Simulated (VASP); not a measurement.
# CoPdO2: single point with PBE+U

CoPdO2:

```xyz
12
Lattice="2.9235 0.0000 0.0000 -1.4617 2.5318 0.0000 0.0000 0.0000 18.1899" Properties=species:S:1:pos:R:3 pbc="T T T"
Co    1.4617    0.8439   15.1583
Co    0.0000    1.6879    3.0317
Co    0.0000    0.0000    9.0950
Pd    0.0000    0.0000    0.0000
Pd    1.4617    0.8439    6.0633
Pd    0.0000    1.6879   12.1266
O     0.0000    1.6879   14.1779
O     0.0000    0.0000   16.1386
O     0.0000    0.0000    2.0513
O     1.4617    0.8439    4.0120
O     1.4617    0.8439    8.1146
O     0.0000    1.6879   10.0753
```

This cell differs from its parent crystal: equal strain along all axes, cell held: +2.0 %, then relaxed in part.

```yaml
Program: VASP 6.6.1
Task: single point
Functional: PBE
Potentials_or_basis: VASP PAW PBE potentials, release 64 (Co, Pd, O)
Cutoff: 520 eV
k_mesh: 12 × 12 × 2
Occupations: gaussian, width 0.1 eV
Spin: no spin polarisation
Hubbard_terms: Co d U = 3.32 eV
```

```yaml
Pressure: -11.3 GPa
Largest_force: 0.044 eV/Å
Band_gap_on_the_k_mesh: zero (an odd number of electrons rules out a gap without spin polarisation)
```

Forces on the atoms (eV/Å):
```
Co   0.000  0.000  0.000
Co   0.000  0.000  0.000
Co   0.000  0.000  0.000
Pd   0.000  0.000  0.000
Pd   0.000  0.000  0.000
Pd   0.000  0.000  0.000
O    0.000  0.000  0.044
O    0.000  0.000 -0.044
O    0.000  0.000  0.044
O    0.000  0.000 -0.044
O    0.000  0.000  0.044
O    0.000  0.000 -0.044
```

Stress tensor (GPa, compression positive):
```
-10.20   0.00   0.00
  0.00 -10.20   0.00
  0.00   0.00 -13.55
```

Levels at points of the mesh, in eV from the Fermi level:
```
           k point  band 44  band 45  band 46  band 47  band 48  band 49  band 50  band 51
(0.00, 0.00, 0.00)    -1.39    -0.84    -0.84    -0.84    -0.84     2.00     2.00     2.00
(0.50, 0.00, 0.00)    -0.40    -0.40     0.17     0.50     0.50     1.61     1.61     1.93
(0.00, 0.00, 0.50)    -1.17    -1.17    -1.17    -0.69    -0.69     1.93     1.93     2.11
(0.50, 0.00, 0.50)    -0.40    -0.40     0.26     0.26     0.66     1.44     1.86     1.86
```

Eigenvalues of the final occupation matrices:
```tsv
site	spin	trace	eigenvalues
site 1 d	1	3.65	0.38 0.38 0.96 0.96 0.96
site 1 d	2	3.65	0.38 0.38 0.96 0.96 0.96
site 2 d	1	3.65	0.38 0.38 0.96 0.96 0.96
site 2 d	2	3.65	0.38 0.38 0.96 0.96 0.96
site 3 d	1	3.65	0.38 0.38 0.96 0.96 0.96
site 3 d	2	3.65	0.38 0.38 0.96 0.96 0.96
```

It took 14 min on 1 thread of Intel(R) Xeon(R) Platinum 8259CL CPU @ 2.50GHz (Skylake/Cascade Lake), with other jobs on the host, peak memory 0.43 GiB.

Caveat: the cell differs from its parent crystal (equal strain along all axes, cell held: +2.0 %, then relaxed in part); the cell stands under tension; an odd number of electrons without spin polarisation forces a metal; a magnetic or distorted state may lie lower; the run has no spin polarisation; U without spin polarisation on a metal has little footing. Spin polarisation is off, so any magnetic state and its effect on volume and gap are missing.
